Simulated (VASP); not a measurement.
# HoSiI4 (P4/mmm) in VASP: relaxation of cell and atoms with PBE

Aim: the relaxation of cell and atoms of HoSiI4 with PBE.

Program: VASP 6.6.1. These are calculated values, not measurements. Logs are shortened: lines on timing, memory, paths and dates and some standing lists are left out, and cuts for length are marked.

## 1. The cell of the first run

Symmetry: P4/mmm, No. 123, tetragonal system. The conventional cell has a = 7.259 Å, b = 7.259 Å, c = 4.974 Å, α = 90.00°, β = 90.00°, γ = 90.00°. Within 3.2 Å of Ho (site symmetry 4/mmm) lie 4 I at 2.43 Å. Within 5.2 Å of Si (site symmetry 4/mmm) lie 8 I at 3.82 Å and 2 Si at 4.97 Å and 4 Ho at 5.13 Å. Within 3.2 Å of I (site symmetry m2m) lie 1 I at 2.40 Å and 1 Ho at 2.43 Å.

The cell was generated, and may not be a known phase.

## 2. Relaxation of cell and atoms, PBE

Contents of INCAR:

```
SYSTEM = HoSiI4
PREC = Accurate
ENCUT = 500
EDIFF = 1E-7
ISMEAR = 0
SIGMA = 0.2
LREAL = .False.
LASPH = .True.
NELM = 200
ALGO = Normal
ISIF = 3
LWAVE = .False.
LCHARG = .False.
GGA = PE
IBRION = 2
NSW = 36
EDIFFG = -0.08
GGA_COMPAT = .False.
NELMIN = 4
LMAXMIX = 6
```

Contents of KPOINTS:

```
regular mesh
0
Gamma
  3 3 3
  0 0 0
```

Contents of POSCAR:

```
HoSiI4
1.0
    7.2589630700      0.0000000000      0.0000000000
    0.0000000000      7.2589630700      0.0000000000
    0.0000000000      0.0000000000      4.9744977000
Ho Si I
1 1 4
Direct
    0.5000000000      0.5000000000      0.0000000000
    0.0000000000      0.0000000000      0.0000000000
    0.8348599800      0.5000000000      0.0000000000
    0.1651400200      0.5000000000      0.0000000000
    0.5000000000      0.8348599800      0.0000000000
    0.5000000000      0.1651400200      0.0000000000
```

Potentials or basis: VASP PAW PBE potentials, release 64 (Ho_3, Si, I), 4f in core.

Started as:

```console
> cat potpaw_PBE.64/Ho_3/POTCAR potpaw_PBE.64/Si/POTCAR potpaw_PBE.64/I/POTCAR > POTCAR
> mpirun -np 1 vasp_std > vasp.out
```

OUTCAR:

```text
SYSTEM = HoSiI4
   PREC = Accurate
   ENCUT = 500
   EDIFF = 1E-7
   ISMEAR = 0
   LREAL = .False.
   LASPH = .True.
   NELM = 200
   ISIF = 3
   GGA = PE
   IBRION = 2
   NSW = 36
   EDIFFG = -0.08
   NELMIN = 4

 ion  position               nearest neighbor table
   1  0.500  0.500  0.000-   3 2.43   4 2.43   5 2.43   6 2.43
   2  0.000  0.000  0.000-
   3  0.835  0.500  0.000-   4 2.40   1 2.43   5 3.44   6 3.44
   4  0.165  0.500  0.000-   3 2.40   1 2.43   5 3.44   6 3.44
   5  0.500  0.835  0.000-   6 2.40   1 2.43   4 3.44   3 3.44
   6  0.500  0.165  0.000-   5 2.40   1 2.43   4 3.44   3 3.44

  LATTYP: Found a simple tetragonal cell.
 ALAT       =     7.2589630700
 C/A-ratio  =     0.6852903992

  Lattice vectors:

 A1 = (   7.2589630700,   0.0000000000,   0.0000000000)
 A2 = (   0.0000000000,   7.2589630700,   0.0000000000)
 A3 = (   0.0000000000,   0.0000000000,   4.9744977000)

Analysis of symmetry for initial positions (statically):
=====================================================================
 Subroutine PRICEL returns:
 Original cell was already a primitive cell.

 Routine SETGRP: Setting up the symmetry group for a
 simple tetragonal supercell.

 Subroutine GETGRP returns: Found 16 space group operations
 (whereof 16 operations were pure point group operations)
 out of a pool of 16 trial point group operations.

The static configuration has the point symmetry D_4h.

Analysis of symmetry for dynamics (positions and initial velocities):
=====================================================================
 Subroutine PRICEL returns:
 Original cell was already a primitive cell.

 Routine SETGRP: Setting up the symmetry group for a
 simple tetragonal supercell.

 Subroutine GETGRP returns: Found 16 space group operations
 (whereof 16 operations were pure point group operations)
 out of a pool of 16 trial point group operations.

The dynamic configuration has the point symmetry D_4h.

 Subroutine INISYM returns: Found 16 space group operations
 (whereof 16 operations are pure point group operations),
 and found     1 'primitive' translations

----------------------------------------------------------------------------------------

                                     Primitive cell

  volume of cell :     262.1189

  direct lattice vectors                    reciprocal lattice vectors
     7.258963070  0.000000000  0.000000000     0.137760723  0.000000000  0.000000000
     0.000000000  7.258963070  0.000000000     0.000000000  0.137760723  0.000000000
     0.000000000  0.000000000  4.974497700     0.000000000  0.000000000  0.201025322

  length of vectors
     7.258963070  7.258963070  4.974497700     0.137760723  0.137760723  0.201025322

  position of ions in fractional coordinates (direct lattice)
     0.500000000  0.500000000  0.000000000
     0.000000000  0.000000000  0.000000000
     0.834859980  0.500000000  0.000000000
     0.165140020  0.500000000  0.000000000
     0.500000000  0.834859980  0.000000000
     0.500000000  0.165140020  0.000000000

  ion indices of the primitive-cell ions
   primitive index   ion index
                 1           1
                 2           2
                 3           3
                 4           4
                 5           5
                 6           6

----------------------------------------------------------------------------------------

 KPOINTS: regular mesh

Automatic generation of k-mesh.
 Grid dimensions read from file:
 generate k-points for:    3    3    3

 Generating k-lattice:

  Cartesian coordinates                     Fractional coordinates (reciprocal lattice)
     0.045920241  0.000000000  0.000000000     0.333333333  0.000000000  0.000000000
     0.000000000  0.045920241  0.000000000     0.000000000  0.333333333  0.000000000
     0.000000000  0.000000000  0.067008441     0.000000000  0.000000000  0.333333333

  Length of vectors
     0.045920241  0.045920241  0.067008441

  Shift w.r.t. Gamma in fractional coordinates (k-lattice)
     0.000000000  0.000000000  0.000000000

 Subroutine IBZKPT returns following result:
 ===========================================

 Found      6 irreducible k-points:

 Following reciprocal coordinates:
            Coordinates               Weight
  0.000000  0.000000  0.000000      1.000000
  0.333333  0.000000  0.000000      4.000000
  0.333333  0.333333  0.000000      4.000000
  0.000000  0.000000  0.333333      2.000000
  0.333333  0.000000  0.333333      8.000000
  0.333333  0.333333  0.333333      8.000000
   k-points           NKPTS =      6   k-points in BZ     NKDIM =      6   number of bands    NBANDS=     24
   number of dos      NEDOS =    301   number of ions     NIONS =      6
   total plane-waves  NPLWV = 104976
   dimension x,y,z NGX =    54 NGY =   54 NGZ =   36
   dimension x,y,z NGXF=   108 NGYF=  108 NGZF=   72
   ions per type =               1   1   4
   NGX,Y,Z   is equivalent  to a cutoff of  12.37, 12.37, 12.03 a.u.
   NGXF,Y,Z  is equivalent  to a cutoff of  24.73, 24.73, 24.06 a.u.
 SYSTEM =  HoSiI4
   PREC   = accura    normal or accurate (medium, high low for compatibility)
   ISTART =      0    job   : 0-new  1-cont  2-samecut
   ICHARG =      2    charge: 1-file 2-atom 10-const
   ISPIN  =      1    spin polarized calculation?
   LNONCOLLINEAR =      F non collinear calculations
   LSORBIT =      F    spin-orbit coupling
   LASPH  =      T    aspherical Exc in radial PAW
   ENCUT  =  500.0 eV  36.75 Ry    6.06 a.u.  13.23 13.23  9.07*2*pi/ulx,y,z
   NELM   =    200;   NELMIN=  4; NELMDL= -5     # of ELM steps
   EDIFF  = 0.1E-06   stopping-criterion for ELM
   LREAL  =      F    real-space projection
   EDIFFG = -.8E-01   stopping-criterion for IOM
   NSW    =     36    number of steps for IOM
   IBRION =      2    ionic relax: 0-MD 1-quasi-New 2-CG
   NFREE  =      1    steps in history (QN), initial steepest desc. (CG)
   ISIF   =      3    stress and relaxation
   ISYM   =      2    0-nonsym 1-usesym 2-fastsym
   POTIM  = 0.5000    time-step for ionic-motion
   TEBEG  =    0.0;   TEEND  =   0.0 temperature during run
   PSTRESS=    0.0 pullay stress
   NELECT =      41.0000    total number of electrons
   NUPDOWN=      -1.0000    fix difference up-down
   EMIN   =  10.00;   EMAX   =-10.00  energy-range for DOS
   EFERMI =   0.00;   METHOD = LEGACY
   ISMEAR =     0;   SIGMA  =   0.20  broadening in eV -4-tet -1-fermi 0-gaus
   EFERMI_NEDOS =   21; number of points for ismear=-14 and -15
   IALGO  =     38    algorithm
   IMIX   =      4    mixing-type and parameters
     AMIX     =   0.40;   BMIX     =  1.00
     AMIX_MAG =   1.60;   BMIX_MAG =  1.00
  volume/ion in A,a.u.               =      43.69       294.81
  Fermi-wavevector in a.u.,A,eV,Ry     =   0.882071  1.666872 10.585991  0.778048
  Thomas-Fermi vector in A             =   2.002652
   LORBIT       =      0    0 simple, 1 ext, 2 COOP (PROOUT), +10 PAW based schemes
   GGA     = PE    functional components
   LHFCALC =     F    Hartree Fock is set to
   AEXX    =    0.0000 exact exchange contribution
   IVDW    =     0    specifies the selected vdW correction
   LEPSILON=     F    determine dielectric tensor
   LRPA    =     F    only Hartree local field effects (RPA)
 conjugate gradient relaxation of ions
 non-spin polarized calculation
 Gauss-broadening in eV      SIGMA  =   0.20
  energy-cutoff  :      500.00
  volume of cell :      262.12
 maximum number of plane-waves:      6666
 NGX is ok and might be reduce to    54

--------------------------------------- Ionic step        1  -------------------------------------------

 number of electron      41.0000001 magnetization

 Free energy of the ion-electron system (eV)
  ---------------------------------------------------
  ext. energy  EPLUGINS =         0.00000000
  ---------------------------------------------------
  free energy    TOTEN  =        -2.85374368 eV

  energy without entropy =       -2.70368709  energy(sigma->0) =       -2.77871538

 E-fermi :   3.0807     XC(G=0):  -7.3257

 val. band max:        3.0149283761   @ k =   0.3333   0.0000   0.3333
 cond. band min:       3.0873337096   @ k =   0.3333   0.3333   0.0000
 fundamental gap:      0.0724053335
 Fermi energy:         3.0806747553

 k-point     1 :       0.0000    0.0000    0.0000
  band No.  band energies     occupation
      1     -21.5805      2.00000
      2     -21.5805      2.00000
      3     -20.8130      2.00000
      4     -13.3946      2.00000
      5     -13.0406      2.00000
      6      -9.1262      2.00000
[... 264 lines left out ...]
  FREE ENERGIE OF THE ION-ELECTRON SYSTEM (eV)
  ---------------------------------------------------
  free  energy   TOTEN  =       -14.6842949647 eV

  energy  without entropy=      -14.4657360912  energy(sigma->0) =      -14.57501553

[... ionic steps 4 to 9 ...]

--------------------------------------- Ionic step       10  -------------------------------------------

 number of electron      40.9999989 magnetization

------------------------ aborting loop because EDIFF is reached ----------------------------------------

  FORCE on cell =-STRESS in cart. coord.  units (eV):
  Direction    XX          YY          ZZ          XY          YZ          ZX
  --------------------------------------------------------------------------------------
  -------------------------------------------------------------------------------------
  Total       -0.4024720     -0.4024720     -0.0199934      0.0000000     -0.0000000      0.0000000
  in kB       -1.4533504     -1.4533504     -0.0721975      0.0000000     -0.0000000      0.0000000
  external PRESSURE =      -0.9929661 kB  Pullay stress =       0.0000000 kB
[... 65 lines left out ...]
  energy  without entropy=      -14.7136125461  energy(sigma->0) =      -14.82859477

--------------------------------------- Ionic step       12  -------------------------------------------

 number of electron      40.9999990 magnetization

 Free energy of the ion-electron system (eV)
  ---------------------------------------------------
  ext. energy  EPLUGINS =         0.00000000
  ---------------------------------------------------
  free energy    TOTEN  =       -14.94780691 eV

  energy without entropy =      -14.71692212  energy(sigma->0) =      -14.83236451

 E-fermi :  -1.3714     XC(G=0):  -5.5533

 val. band max:       -1.4091986017   @ k =   0.0000   0.0000   0.3333
 cond. band min:      -1.2905727729   @ k =   0.3333   0.3333   0.0000
 fundamental gap:      0.1186258289
 Fermi energy:        -1.3713967873

 k-point     1 :       0.0000    0.0000    0.0000
  band No.  band energies     occupation
      1     -25.7907      2.00000
      2     -25.3385      2.00000
      3     -25.3385      2.00000
      4     -12.7912      2.00000
      5     -12.5306      2.00000
      6     -12.3036      2.00000
[... 184 lines left out ...]
  FREE ENERGIE OF THE ION-ELECTRON SYSTEM (eV)
  ---------------------------------------------------
  free  energy   TOTEN  =       -14.9478069055 eV

  energy  without entropy=      -14.7169221214  energy(sigma->0) =      -14.83236451

 reached required accuracy - stopping structural energy minimisation
```

Wall time 27 min (1 thread of AMD EPYC, shared host); peak memory 0.32 GiB.

What came out:

| Quantity | Value |
| --- | --- |
| Free energy | -14.9478 eV |
| Relaxed volume | 74.15 Å³/atom |
| Relaxed cell | a = 9.524 Å, b = 9.524 Å, c = 4.905 Å, α = 90.00°, β = 90.00°, γ = 90.00° |
| Space group after relaxing (to 0.1 Å) | P4/mmm (No. 123) |
| Energy gained by relaxing | 2015.7 meV/atom |
| Ionic steps | 12 |
| Pressure after relaxing | 0.0 GPa |
| Largest force after relaxing | 0.011 eV/Å |
| Band gap on the k mesh | zero (an odd number of electrons rules out a gap without spin polarisation) |

Forces in eV/Å, atoms in the order of the input:
```
Ho   0.000  0.000  0.000
Si   0.000  0.000  0.000
I    0.011  0.000  0.000
I   -0.011  0.000  0.000
I    0.000  0.011  0.000
I    0.000 -0.011  0.000
```

The path:
```tsv
step	energy change (eV)	largest force (eV/Å)	pressure (GPa)	volume (Å³)
1	0.0000	3.0944	24.52	262.12
2	-9.6502	1.6407	-2.28	573.47
3	-11.8306	0.9026	0.10	410.55
4	-11.8352	0.9976	-0.40	422.80
5	-11.8401	0.9506	-0.16	416.73
6	-11.9614	0.4924	0.23	414.10
7	-11.9936	0.0754	0.63	411.91
8	-12.0660	0.0778	0.22	427.16
9	-12.0876	0.1112	-0.02	439.21
10	-12.0897	0.1283	-0.10	443.69
11	-12.0898	0.1321	-0.11	444.60
12	-12.0941	0.0108	0.04	444.92
```

Final structure:
```
Ho Si I
1.0
     9.52361    0.00000    0.00000
     0.00000    9.52361    0.00000
     0.00000    0.00000    4.90543
Ho Si I
1 1 4
Direct
  0.50000 0.50000 0.00000
  0.00000 0.00000 0.00000
  0.80255 0.50000 0.00000
  0.19745 0.50000 0.00000
  0.50000 0.80255 0.00000
  0.50000 0.19745 0.00000
```

Levels at points of the mesh, in eV from the Fermi level:
```csv
k point,band 17,band 18,band 19,band 20,band 21,band 22,band 23,band 24
"(0.00, 0.00, 0.00)",-0.50,-0.37,-0.37,-0.08,0.21,0.21,0.65,1.22
```

Caveat: the k points lie up to 0.43 Å⁻¹ apart in the final cell, too coarse for converged energies and pressures of a metal; the volume moved by over 15 % at a fixed basis, so the end points are rough; spin-orbit coupling is left out, which moves the levels of the heavy elements; the 4f electrons are frozen in the core, so they carry no moment and show no levels; an odd number of electrons without spin polarisation forces a metal; a magnetic or distorted state may lie lower; the run has no spin polarisation. Spin polarisation is off, so any magnetic state and its effect on volume and gap are missing.

The gap in the log of VASP goes by the Fermi energy; the results here count the filled bands.